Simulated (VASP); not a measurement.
Wanted: the native input for a VASP 6.6.1 run.

```
Task                   : single point
Functional             : PBE
Potentials or basis    : VASP PAW PBE potentials, release 64 (Ag, Pd, S)
Cutoff                 : 500 eV
k mesh                 : 4 × 4 × 4
Occupations            : gaussian, width 0.1 eV
Spin                   : collinear spin
Starting moments       : [1.0, 1.0, 1.0, 1.0, 1.0, 1.0, 0.0, 0.0, 0.0, 0.0] μB
Dipole correction      : no
Further INCAR settings : ALGO = Normal; EDIFF = 1e-06; NBANDS = 59
```

The structure of Ag2PdS2 lies in POSCAR:

```
Ag2PdS2
1.0
    6.5564778779      0.0000000000      0.0000000000
    0.0000000000      6.5564778779      0.0000000000
    0.0000000000      0.0000000000      4.2711680470
Ag Pd S
4 2 4
Direct
    0.6721383414      0.1721383414      0.5000000000
    0.3278616586      0.8278616586      0.5000000000
    0.1721383414      0.3278616586      0.5000000000
    0.8278616586      0.6721383414      0.5000000000
    0.0000000000      0.0000000000      0.0000000000
    0.5000000000      0.5000000000      0.0000000000
    0.1759612585      0.6759612585      0.0000000000
    0.8240387415      0.3240387415      0.0000000000
    0.6759612585      0.8240387415      0.0000000000
    0.3240387415      0.1759612585      0.0000000000
```

The cell was generated, and may not be a known phase.

One way to write it, as run:

INCAR

```
  PREC = Accurate
  ENCUT = 500
  EDIFF = 1E-6
  ISMEAR = 0
  SIGMA = 0.1
  LREAL = False
  LASPH = True
  NELM = 200
  ALGO = Normal
  ISIF = 2
  LWAVE = False
  LCHARG = True
  ISPIN = 2
  MAGMOM = 1 1 1 1 1 1 0 0 0 0
  LORBIT = 11
  LMAXMIX = 4
  GGA = PE
  LELF = True
  LVHAR = True
  NBANDS = 59
  GGA_COMPAT = False
```

KPOINTS

```
Automatic mesh
0
Gamma
  4 4 4
```

Potentials or basis: VASP PAW PBE potentials, release 64 (Ag, Pd, S).

Run with:

```console
$ cat potpaw_PBE.64/Ag/POTCAR potpaw_PBE.64/Pd/POTCAR potpaw_PBE.64/S/POTCAR > POTCAR
$ mpirun -np 1 vasp_std > vasp.out
```

It gave:

- Pressure: -0.1 GPa
- Largest force: 0.141 eV/Å
- Band gap on the k mesh: zero (filled and empty bands overlap)
- Net moment: 0.00 μB per cell
- Valence electrons inside the program's atomic spheres: Ag 9.74; Pd 9.44; S 3.62

Caveat: the k points lie up to 0.37 Å⁻¹ apart, too coarse for converged energies and pressures of a metal.

Wall time 8.9 min on 1 thread of Intel Xeon 8259CL (shared host), peak memory 0.47 GiB.
